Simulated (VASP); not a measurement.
Runs of VASP 6.6.1 on Co. The structure is that of space group Fd-3m (No. 227), or close to it. The cells are those of the table. 

```csv
task,cell,k mesh,cutoff (eV),gap on the mesh (eV),pressure (GPa)
relaxation of cell and atoms,"relaxed from a = 3.475 Å, angles 60.0°, 2 atoms",20 × 20 × 20,600,none,0.0
relaxation of cell and atoms,"relaxed from a = 3.272 Å, angles 60.0°, 2 atoms",6 × 6 × 6,600,none,-0.1
single point,"a = 3.475 Å, angles 60.0°, 2 atoms",6 × 6 × 6,520,none,-0.7
single point,"a = 3.478 Å, angles 60.0°, 2 atoms",20 × 20 × 20,520,none,(a)
```

Alike in all rows: level PBE; potentials or basis VASP PAW PBE potentials, release 64 (Co); no spin polarisation; smearing gaussian 0.1 eV.

Q: Estimate the missing entries.

A: (a) -1.0.

Caveats: some runs use coarse meshes; the run has no spin polarisation; the relaxation stopped at its first step, so nothing moved (some runs).

A gap of «none» marks levels without a gap at the run's occupations.

Wall time of the runs with 2 atoms in the input: PBE single point (2 runs), 12 s to 2.1 min each; PBE cell relaxation (2 runs), 47 s to 1.9 min each. They ran on one MPI rank of Intel Xeon 6975P-C (Granite Rapids). This isn't a like-for-like benchmark. The hosts were shared with other jobs, which can slow a run.
